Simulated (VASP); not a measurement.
# NaF (Fm-3m) in VASP: vibrations by perturbation theory with PBE

Aim: the vibrations by perturbation theory of NaF with PBE.

Everything below comes from runs of VASP 6.6.1. Logs are shortened: lines on timing, memory, paths and dates and some standing lists are left out, and cuts for length are marked.

## Step 1: The cell of the first run

It takes space group Fm-3m (No. 225, cubic). The conventional cell has a = 4.640 Å, b = 4.640 Å, c = 4.640 Å, α = 90.00°, β = 90.00°, γ = 90.00°. Na (site symmetry m-3m) has 6 F at 2.32 Å within 3.1 Å. Within 3.1 Å of F (site symmetry m-3m) lie 6 Na at 2.32 Å.

## Step 2: Vibrations by perturbation theory, PBE

Contents of INCAR:

```
SYSTEM = NaF
PREC = Accurate
ENCUT = 600
EDIFF = 1E-8
ISMEAR = 0
SIGMA = 0.01
LREAL = .FALSE.
LASPH = .TRUE.
NELM = 120
ALGO = Normal
ISIF = 2
LWAVE = .FALSE.
LCHARG = .TRUE.
GGA = PE
IBRION = 8
NSW = 1
GGA_COMPAT = .FALSE.
```

Contents of KPOINTS:

```
Automatic mesh
0
G
  3 3 3
  0 0 0
```

Contents of POSCAR:

```
NaF
1.0
    0.0000000000      2.3200000000      2.3200000000
    2.3200000000      0.0000000000      2.3200000000
    2.3200000000      2.3200000000      0.0000000000
Na F
1 1
Direct
    0.0000000000      0.0000000000      0.0000000000
    0.5000000000      0.5000000000      0.5000000000
```

Potentials or basis: VASP PAW PBE potentials, release 64 (Na_pv, F).

On the command line:

```sh
$ cat potpaw_PBE.64/Na_pv/POTCAR potpaw_PBE.64/F/POTCAR > POTCAR
$ mpirun -np 1 vasp_std > vasp.out
```

OUTCAR:

```text
SYSTEM = NaF
   PREC = Accurate
   ENCUT = 600
   EDIFF = 1E-8
   ISMEAR = 0
   LREAL = .FALSE.
   LASPH = .TRUE.
   NELM = 120
   ISIF = 2
   GGA = PE
   IBRION = 8
   NSW = 1

 ion  position               nearest neighbor table
   1  0.000  0.000  0.000-   2 2.32   2 2.32   2 2.32   2 2.32   2 2.32   2 2.32
   2  0.500  0.500  0.500-   1 2.32   1 2.32   1 2.32   1 2.32   1 2.32   1 2.32

  LATTYP: Found a face centered cubic cell.
 ALAT       =     4.6400000000

  Lattice vectors:

 A1 = (   0.0000000000,   2.3200000000,   2.3200000000)
 A2 = (   2.3200000000,   0.0000000000,   2.3200000000)
 A3 = (   2.3200000000,   2.3200000000,   0.0000000000)

Analysis of symmetry for initial positions (statically):
=====================================================================
 Subroutine PRICEL returns:
 Original cell was already a primitive cell.

 Routine SETGRP: Setting up the symmetry group for a
 face centered cubic supercell.

 Subroutine GETGRP returns: Found 48 space group operations
 (whereof 48 operations were pure point group operations)
 out of a pool of 48 trial point group operations.

The static configuration has the point symmetry O_h .

Analysis of symmetry for dynamics (positions and initial velocities):
=====================================================================
 Subroutine PRICEL returns:
 Original cell was already a primitive cell.

 Routine SETGRP: Setting up the symmetry group for a
 face centered cubic supercell.

 Subroutine GETGRP returns: Found 48 space group operations
 (whereof 48 operations were pure point group operations)
 out of a pool of 48 trial point group operations.

The dynamic configuration has the point symmetry O_h .

 Subroutine INISYM returns: Found 48 space group operations
 (whereof 48 operations are pure point group operations),
 and found     1 'primitive' translations

----------------------------------------------------------------------------------------

[... 193 lines left out ...]
  external PRESSURE =      17.7019331 kB  Pullay stress =       0.0000000 kB

 VOLUME and BASIS-vectors are now :
 -----------------------------------------------------------------------------
  energy-cutoff  :      600.00
  volume of cell :       24.97
      direct lattice vectors                 reciprocal lattice vectors
     0.000000000  2.320000000  2.320000000    -0.215517241  0.215517241  0.215517241
     2.320000000  0.000000000  2.320000000     0.215517241 -0.215517241  0.215517241
     2.320000000  2.320000000  0.000000000     0.215517241  0.215517241 -0.215517241

 POSITION                                       TOTAL-FORCE (eV/Angst)
 -----------------------------------------------------------------------------------
      0.00000      0.00000      0.00000         0.000000     -0.000000     -0.000000
      2.32000      2.32000      2.32000        -0.000000      0.000000      0.000000
 -----------------------------------------------------------------------------------
    total drift:                                0.000000      0.000000      0.000000

  FREE ENERGIE OF THE ION-ELECTRON SYSTEM (eV)
  ---------------------------------------------------
  free  energy   TOTEN  =        -8.5587082203 eV

  energy  without entropy=       -8.5587082203  energy(sigma->0) =       -8.55870822

[... ionic steps 2 to 3 ...]

--------------------------------------- Ionic step        4  -------------------------------------------

------------------------ aborting loop because EDIFF is reached ----------------------------------------

[... ionic steps 5 to 6 ...]

--------------------------------------- Ionic step        7  -------------------------------------------

 Free energy of the ion-electron system (eV)
  ---------------------------------------------------
  ---------------------------------------------------
  free energy    TOTEN  =        -0.53077472 eV

  energy without entropy =       -0.53077472

------------------------ aborting loop because EDIFF is reached ----------------------------------------

 INTERNAL STRAIN TENSOR  FOR ION    2  DIRECTION 1   (eV/Angst):
 -----------------------------------------------------------------------------
     0.05196  0.00000 -0.00000
     0.00000 -0.00048  0.00000
    -0.00000  0.00000 -0.00048

 INTERNAL STRAIN TENSOR FOR ION    2 for displacements in x,y,z  (eV/Angst):
          X           Y           Z          XY          YZ          ZX
  --------------------------------------------------------------------------------
  x     0.00000     0.00000     0.00000     0.00000     0.00000     0.00000
  y     0.00000     0.00000     0.00000     0.00000     0.00000     0.00000
  z     0.00000     0.00000     0.00000     0.00000     0.00000     0.00000

 SECOND DERIVATIVES (NOT SYMMETRIZED)
 ------------------------------------
               1X          1Y          1Z          2X          2Y          2Z
  1X    -2.389834    0.000000    0.000000    2.389834    0.000000    0.000000
  1Y     0.000000   -2.389834    0.000000    0.000000    2.389834    0.000000
  1Z     0.000000    0.000000   -2.389834    0.000000    0.000000    2.389834
  2X     2.365067    0.000000    0.000000   -2.365067    0.000000    0.000000
  2Y     0.000000    2.365067    0.000000    0.000000   -2.365067    0.000000
  2Z     0.000000    0.000000    2.365067    0.000000    0.000000   -2.365067

 Eigenvectors and eigenvalues of the dynamical matrix
 ----------------------------------------------------

   1 f  =    7.472046 THz    46.948251 2PiTHz  249.240632 cm-1    30.901886 meV
             X         Y         Z           dx          dy          dz
      0.000000  0.000000  0.000000    -0.476993   -0.476993   -0.000000
      2.320000  2.320000  2.320000     0.521994    0.521994   -0.000000
[... 21 lines left out ...]
   6 f/i=    0.019381 THz     0.121774 2PiTHz    0.646476 cm-1     0.080153 meV
             X         Y         Z           dx          dy          dz
      0.000000  0.000000  0.000000    -0.062196    0.280649    0.679943
      2.320000  2.320000  2.320000    -0.056834    0.256454    0.621326

--------------------------------------------------------------------------------------------------------

 ELASTIC MODULI CONTR FROM IONIC RELAXATION (kBar)
 Direction    XX          YY          ZZ          XY          YZ          ZX
 --------------------------------------------------------------------------------
 XX           0.0000      0.0000      0.0000      0.0000      0.0000      0.0000
 YY           0.0000      0.0000      0.0000      0.0000      0.0000      0.0000
 ZZ           0.0000      0.0000      0.0000      0.0000      0.0000      0.0000
 XY           0.0000      0.0000      0.0000      0.0000      0.0000      0.0000
 YZ           0.0000      0.0000      0.0000      0.0000      0.0000      0.0000
 ZX           0.0000      0.0000      0.0000      0.0000      0.0000      0.0000
 --------------------------------------------------------------------------------
```

Wall time 54 s (1 thread of Intel Xeon (Emerald Rapids), shared host); peak memory 0.16 GiB.

Results:

```
Highest phonon frequency at Γ, LO-TO splitting left out : 249 cm⁻¹
```

Phonon frequencies in cm⁻¹ (negative: imaginary):
| q point | frequencies |
| --- | --- |
| (0.000, 0.000, 0.000) | -1 -1 -1 249 249 249 |

Caveat: the k points lie up to 0.78 Å⁻¹ apart; the cell stands under pressure or tension, which shifts response properties.
